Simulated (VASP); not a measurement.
# BN (P6_3mc) in VASP: notebook

The runs below take BN through single point, with LDA.

Program: VASP 6.6.1. These are calculated values, not measurements. Logs are shortened: lines on timing, memory, paths and dates and some standing lists are left out, and cuts for length are marked.

## Step 1: The cell of the first run

The structure is hexagonal, space group P6_3mc (No. 186). Conventional cell: a = 2.444 Å, b = 2.444 Å, c = 4.449 Å, α = 90.00°, β = 90.00°, γ = 120.00°. Within 2.0 Å of B (site symmetry 3m) lie 4 N at 1.51 to 1.58 Å. N (site symmetry 3m) has 4 B at 1.51 to 1.58 Å within 2.0 Å.

## Step 2: Single point, LDA

Contents of INCAR:

```
SYSTEM = BN
PREC = Accurate
ENCUT = 600
EDIFF = 1E-6
ISMEAR = 0
SIGMA = 0.05
LREAL = .False.
LASPH = .True.
NELM = 120
ALGO = Normal
ISIF = 2
LWAVE = .False.
LCHARG = .False.
GGA = CA
NBANDS = 16
GGA_COMPAT = .False.
```

Contents of KPOINTS:

```
Automatic mesh
0
Gamma
  12 12 6
  0 0 0
```

Contents of POSCAR:

```
BN
1.0
    2.4444262472      0.0000000000      0.0000000000
   -1.2222131236      2.1169352277      0.0000000000
    0.0000000000      0.0000000000      4.4491002125
B N
2 2
Direct
    0.6666666667      0.3333333333      0.9637824377
    0.3333333333      0.6666666667      0.4637824377
    0.6666666667      0.3333333333      0.6252912690
    0.3333333333      0.6666666667      0.1252912690
```

Potentials or basis: VASP PAW LDA potentials, release 64 (B, N).

Launch:

```sh
> cat potpaw_LDA.64/B/POTCAR potpaw_LDA.64/N/POTCAR > POTCAR
> mpirun -np 1 vasp_std > vasp.out
```

OUTCAR:

```text
SYSTEM = BN
   PREC = Accurate
   ENCUT = 600
   EDIFF = 1E-6
   ISMEAR = 0
   LREAL = .False.
   LASPH = .True.
   NELM = 120
   ISIF = 2
   GGA = CA

 ion  position               nearest neighbor table
   1  0.667  0.333  0.964-   3 1.51   4 1.58   4 1.58   4 1.58
   2  0.333  0.667  0.464-   4 1.51   3 1.58   3 1.58   3 1.58
   3  0.667  0.333  0.625-   1 1.51   2 1.58   2 1.58   2 1.58
   4  0.333  0.667  0.125-   2 1.51   1 1.58   1 1.58   1 1.58

  LATTYP: Found a hexagonal cell.
 ALAT       =     2.4444262472
 C/A-ratio  =     1.8201000000

  Lattice vectors:

 A1 = (   2.4444262472,   0.0000000000,   0.0000000000)
 A2 = (  -1.2222131236,   2.1169352277,   0.0000000000)
 A3 = (   0.0000000000,   0.0000000000,   4.4491002125)

Analysis of symmetry for initial positions (statically):
=====================================================================
 Subroutine PRICEL returns:
 Original cell was already a primitive cell.

 Routine SETGRP: Setting up the symmetry group for a
 hexagonal supercell.

 Subroutine GETGRP returns: Found 12 space group operations
 (whereof  6 operations were pure point group operations)
 out of a pool of 24 trial point group operations.

The static configuration has the point symmetry C_3v.
 The point group associated with its full space group is C_6v.

Analysis of symmetry for dynamics (positions and initial velocities):
=====================================================================
 Subroutine PRICEL returns:
 Original cell was already a primitive cell.

 Routine SETGRP: Setting up the symmetry group for a
 hexagonal supercell.

 Subroutine GETGRP returns: Found 12 space group operations
 (whereof  6 operations were pure point group operations)
 out of a pool of 24 trial point group operations.

The dynamic configuration has the point symmetry C_3v.
 The point group associated with its full space group is C_6v.

 Subroutine INISYM returns: Found 12 space group operations
 (whereof  6 operations are pure point group operations),
 and found     1 'primitive' translations

----------------------------------------------------------------------------------------

                                     Primitive cell

  volume of cell :      23.0227

  direct lattice vectors                    reciprocal lattice vectors
     2.444426247  0.000000000  0.000000000     0.409093955  0.236190505  0.000000000
    -1.222213124  2.116935228  0.000000000     0.000000000  0.472381010  0.000000000
     0.000000000  0.000000000  4.449100213     0.000000000  0.000000000  0.224764548

  length of vectors
     2.444426247  2.444426247  4.449100213     0.472381010  0.472381010  0.224764548

  position of ions in fractional coordinates (direct lattice)
     0.666666667  0.333333333  0.963782438
     0.333333333  0.666666667  0.463782438
     0.666666667  0.333333333  0.625291269
     0.333333333  0.666666667  0.125291269

  ion indices of the primitive-cell ions
   primitive index   ion index
                 1           1
                 2           2
                 3           3
                 4           4

----------------------------------------------------------------------------------------

 KPOINTS: Automatic mesh

Automatic generation of k-mesh.
 Grid dimensions read from file:
 generate k-points for:   12   12    6

 Generating k-lattice:

  Cartesian coordinates                     Fractional coordinates (reciprocal lattice)
     0.034091163  0.019682542  0.000000000     0.083333333  0.000000000  0.000000000
     0.000000000  0.039365084  0.000000000     0.000000000  0.083333333  0.000000000
     0.000000000  0.000000000  0.037460758     0.000000000  0.000000000  0.166666667

  Length of vectors
     0.039365084  0.039365084  0.037460758

  Shift w.r.t. Gamma in fractional coordinates (k-lattice)
     0.000000000  0.000000000  0.000000000

 Subroutine IBZKPT returns following result:
 ===========================================

 Found     76 irreducible k-points:

 Following reciprocal coordinates:
            Coordinates               Weight
  0.000000  0.000000  0.000000      1.000000
  0.083333 -0.000000  0.000000      6.000000
  0.166667  0.000000  0.000000      6.000000
  0.250000  0.000000  0.000000      6.000000
  0.333333  0.000000  0.000000      6.000000
  0.416667  0.000000  0.000000      6.000000
[... 16 lines left out ...]
  0.250000  0.000000  0.166667     12.000000
  0.333333  0.000000  0.166667     12.000000
 [... further k-points ...]
   k-points           NKPTS =     76   k-points in BZ     NKDIM =     76   number of bands    NBANDS=     16
   number of dos      NEDOS =    301   number of ions     NIONS =      4
   total plane-waves  NPLWV =  14400
   dimension x,y,z NGX =    20 NGY =   20 NGZ =   36
   dimension x,y,z NGXF=    40 NGYF=   40 NGZF=   72
   ions per type =               2   2
   NGX,Y,Z   is equivalent  to a cutoff of  13.60, 13.60, 13.45 a.u.
   NGXF,Y,Z  is equivalent  to a cutoff of  27.20, 27.20, 26.90 a.u.
 SYSTEM =  BN
   PREC   = accura    normal or accurate (medium, high low for compatibility)
   ISTART =      0    job   : 0-new  1-cont  2-samecut
   ICHARG =      2    charge: 1-file 2-atom 10-const
   ISPIN  =      1    spin polarized calculation?
   LNONCOLLINEAR =      F non collinear calculations
   LSORBIT =      F    spin-orbit coupling
   LASPH  =      T    aspherical Exc in radial PAW
   ENCUT  =  600.0 eV  44.10 Ry    6.64 a.u.   4.88  4.88  8.89*2*pi/ulx,y,z
   NELM   =    120;   NELMIN=  2; NELMDL= -5     # of ELM steps
   EDIFF  = 0.1E-05   stopping-criterion for ELM
   LREAL  =      F    real-space projection
   EDIFFG = 0.1E-04   stopping-criterion for IOM
   NSW    =      0    number of steps for IOM
   IBRION =     -1    ionic relax: 0-MD 1-quasi-New 2-CG
   NFREE  =      0    steps in history (QN), initial steepest desc. (CG)
   ISIF   =      2    stress and relaxation
   ISYM   =      2    0-nonsym 1-usesym 2-fastsym
   POTIM  = 0.5000    time-step for ionic-motion
   TEBEG  =    0.0;   TEEND  =   0.0 temperature during run
   PSTRESS=    0.0 pullay stress
   NELECT =      16.0000    total number of electrons
   NUPDOWN=      -1.0000    fix difference up-down
   EMIN   =  10.00;   EMAX   =-10.00  energy-range for DOS
   EFERMI =   0.00;   METHOD = LEGACY
   ISMEAR =     0;   SIGMA  =   0.05  broadening in eV -4-tet -1-fermi 0-gaus
   EFERMI_NEDOS =   21; number of points for ismear=-14 and -15
   IALGO  =     38    algorithm
   IMIX   =      4    mixing-type and parameters
     AMIX     =   0.40;   BMIX     =  1.00
     AMIX_MAG =   1.60;   BMIX_MAG =  1.00
  volume/ion in A,a.u.               =       5.76        38.84
  Fermi-wavevector in a.u.,A,eV,Ry     =   1.450093  2.740279 28.609928  2.102770
  Thomas-Fermi vector in A             =   2.567745
   LORBIT       =      0    0 simple, 1 ext, 2 COOP (PROOUT), +10 PAW based schemes
   GGA     = CA    functional components
   LHFCALC =     F    Hartree Fock is set to
   AEXX    =    0.0000 exact exchange contribution
   IVDW    =     0    specifies the selected vdW correction
   LEPSILON=     F    determine dielectric tensor
   LRPA    =     F    only Hartree local field effects (RPA)
 non-spin polarized calculation
 Gauss-broadening in eV      SIGMA  =   0.05
  energy-cutoff  :      600.00
  volume of cell :       23.02
 maximum number of plane-waves:       792
 NGX is ok and might be reduce to    20

 number of electron      16.0000000 magnetization

 Free energy of the ion-electron system (eV)
  ---------------------------------------------------
  ext. energy  EPLUGINS =         0.00000000
  ---------------------------------------------------
  free energy    TOTEN  =       -37.70881535 eV

  energy without entropy =      -37.70881535  energy(sigma->0) =      -37.70881535

 E-fermi :   9.2909     XC(G=0): -13.2532

 val. band max:        9.0063015011   @ k =   0.0000   0.0000   0.0000
 cond. band min:      10.8514082529   @ k =   0.3333   0.3333   0.0000
 fundamental gap:      1.8451067518
 Fermi energy:         9.2908714543

 k-point     1 :       0.0000    0.0000    0.0000
  band No.  band energies     occupation
      1     -12.5903      2.00000
      2      -9.0592      2.00000
      3      -3.9418      2.00000
      4       5.4749      2.00000
      5       7.0536      2.00000
      6       7.0536      2.00000
[... 8 lines left out ...]
     15      20.4106      0.00000
     16      23.2520      0.00000

 k-point     2 :       0.0833   -0.0000    0.0000
  band No.  band energies     occupation
      1     -12.4213      2.00000
      2      -8.9129      2.00000
      3      -3.7825      2.00000
      4       5.4086      2.00000
      5       6.2922      2.00000
      6       6.7440      2.00000
[... 8 lines left out ...]
     15      20.8046      0.00000
     16      23.1158      0.00000

 k-point     3 :       0.1667    0.0000    0.0000
  band No.  band energies     occupation
      1     -11.9186      2.00000
      2      -8.4866      2.00000
      3      -3.3104      2.00000
      4       4.3865      2.00000
      5       5.2290      2.00000
      6       6.0240      2.00000
[... 8 lines left out ...]
     15      21.9400      0.00000
     16      23.1092      0.00000

 k-point     4 :       0.2500    0.0000    0.0000
  band No.  band energies     occupation
      1     -11.0986      2.00000
      2      -7.8297      2.00000
      3      -2.5459      2.00000
      4       2.1430      2.00000
      5       4.4821      2.00000
      6       5.0554      2.00000
[... 8 lines left out ...]
     15      23.0912      0.00000
     16      23.4172      0.00000

 k-point     5 :       0.3333    0.0000    0.0000
  band No.  band energies     occupation
      1     -10.0020      2.00000
      2      -7.0832      2.00000
      3      -1.5490      2.00000
      4       0.0268      2.00000
      5       2.6050      2.00000
      6       4.1305      2.00000
[... 8 lines left out ...]
     15      23.7352      0.00000
     16      23.8729      0.00000

 k-point     6 :       0.4167    0.0000    0.0000
  band No.  band energies     occupation
      1      -8.7443      2.00000
      2      -6.6428      2.00000
      3      -1.5172      2.00000
      4      -0.3502      2.00000
      5       0.9079      2.00000
      6       3.0883      2.00000
[... 8 lines left out ...]
     15      23.3120      0.00000
     16      24.4698      0.00000
[... 267 lines left out ...]
 k-point    21 :       0.0833   -0.0000    0.1667
  band No.  band energies     occupation
      1     -12.2771      2.00000
      2      -9.3687      2.00000
      3      -3.0693      2.00000
      4       4.6320      2.00000
      5       6.3997      2.00000
      6       6.8552      2.00000
[... 8 lines left out ...]
     15      20.6678      0.00000
     16      22.8345      0.00000

 k-point    22 :       0.1667    0.0000    0.1667
  band No.  band energies     occupation
      1     -11.7762      2.00000
      2      -8.9254      2.00000
      3      -2.6285      2.00000
      4       4.3495      2.00000
      5       4.7213      2.00000
      6       6.1454      2.00000
[... 8 lines left out ...]
     15      21.7605      0.00000
     16      22.9708      0.00000

 k-point    23 :       0.2500    0.0000    0.1667
  band No.  band energies     occupation
      1     -10.9600      2.00000
      2      -8.2327      2.00000
      3      -1.9375      2.00000
      4       2.2764      2.00000
      5       3.9175      2.00000
      6       4.9754      2.00000
[... 8 lines left out ...]
     15      22.5327      0.00000
     16      23.7001      0.00000

 k-point    24 :       0.3333    0.0000    0.1667
  band No.  band energies     occupation
      1      -9.8714      2.00000
      2      -7.4117      2.00000
      3      -1.2121      2.00000
      4       0.3250      2.00000
      5       2.1440      2.00000
      6       4.2019      2.00000
[... 8 lines left out ...]
     15      23.4080      0.00000
     16      24.3526      0.00000

 [... further k-points ...]

------------------------ aborting loop because EDIFF is reached ----------------------------------------

  FORCE on cell =-STRESS in cart. coord.  units (eV):
  Direction    XX          YY          ZZ          XY          YZ          ZX
  --------------------------------------------------------------------------------------
  -------------------------------------------------------------------------------------
  Total        4.8560413      4.8560413     -9.7331557      0.0000000      0.0000000      0.0000000
  in kB      337.9373987    337.9373987   -677.3413028      0.0000000      0.0000000      0.0000000
  external PRESSURE =      -0.4888351 kB  Pullay stress =       0.0000000 kB

 VOLUME and BASIS-vectors are now :
 -----------------------------------------------------------------------------
  energy-cutoff  :      600.00
  volume of cell :       23.02
      direct lattice vectors                 reciprocal lattice vectors
     2.444426247  0.000000000  0.000000000     0.409093955  0.236190505  0.000000000
    -1.222213124  2.116935228  0.000000000     0.000000000  0.472381010  0.000000000
     0.000000000  0.000000000  4.449100213     0.000000000  0.000000000  0.224764548

 POSITION                                       TOTAL-FORCE (eV/Angst)
 -----------------------------------------------------------------------------------
      1.22221      0.70565      4.28796         0.000000     -0.000000      4.011995
     -0.00000      1.41129      2.06341         0.000000      0.000000      4.011995
      1.22221      0.70565      2.78198        -0.000000      0.000000     -4.011995
     -0.00000      1.41129      0.55743         0.000000     -0.000000     -4.011995
 -----------------------------------------------------------------------------------
    total drift:                               -0.000000     -0.000000      0.000634

  FREE ENERGIE OF THE ION-ELECTRON SYSTEM (eV)
  ---------------------------------------------------
  free  energy   TOTEN  =       -37.7088153496 eV

  energy  without entropy=      -37.7088153496  energy(sigma->0) =      -37.70881535
```

Run time: 32 s. Hardware: 1 thread of Intel Xeon (Emerald Rapids), shared host; peak memory 0.14 GiB.

What came out:

```
Free energy            : -37.7088 eV
Pressure               : 0.0 GPa
Largest force          : 4.012 eV/Å
Band gap on the k mesh : 1.85 eV (least direct gap 6.21 eV)
```

Forces on the atoms (eV/Å):
```
B    0.000  0.000  4.012
B    0.000  0.000  4.012
N    0.000  0.000 -4.012
N    0.000  0.000 -4.012
```

Stress tensor (GPa, compression positive):
```
 33.79   0.00   0.00
  0.00  33.79   0.00
  0.00   0.00 -67.73
```

Levels at points of the mesh, in eV from the valence-band top:
```csv
k point,band 4,band 5,band 6,band 7,band 8,band 9,band 10,band 11,band 12,band 13
"(0.00, 0.00, 0.00)",-3.53,-1.95,-1.95,0.00,0.00,6.21,7.81,7.81,10.96,11.08
"(0.50, 0.00, 0.00)",-9.05,-8.49,-6.63,-5.04,-2.25,4.96,6.59,8.01,10.64,11.38
"(0.00, 0.00, 0.50)",-8.44,-1.10,-1.10,-1.10,-1.10,9.50,9.50,9.50,9.50,10.00
"(0.50, 0.00, 0.50)",-11.14,-5.91,-5.91,-3.89,-3.89,4.83,4.83,9.52,9.52,11.74
```

Caveat: the stress differs along the axes, from -68 to 34 GPa; forces of over 1 eV/Å act on the atoms, so gaps and moduli don't describe the material at rest. A k mesh can miss the band edges.

(Part 1 of 2 ends here.)
